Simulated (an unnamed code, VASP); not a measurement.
**KBr: VASP beside the unnamed code**

```
K Br
1.0
     0.00000    3.35000    3.35000
     3.35000    0.00000    3.35000
     3.35000    3.35000    0.00000
K Br
1 1
Direct
  0.00000 0.00000 0.00000
  0.50000 0.50000 0.50000
```

Alike in both runs: task single point; functional PBE; k mesh 8 × 8 × 8; occupations fermi-dirac, width 0.1 eV; no spin polarisation.

```csv
,VASP,unnamed code
version,VASP 6.6.1,unnamed-code development build
potentials or method,"VASP PAW PBE potentials, release 64 (K_sv, Br), cutoff 520 eV",plane waves
valence electrons in the cell,16,26
```

|  | VASP | unnamed code | unnamed code less VASP |
| --- | --- | --- | --- |
| gap on the k mesh at the Fermi level (eV) | 4.32 | 4.32 | +0.001 |

VASP's potentials hold 16 valence electrons a cell and the unnamed code's 26, so a difference there can come from the potentials and not from the codes.

Command: `mpirun -np 1 vasp_std > vasp.out`.
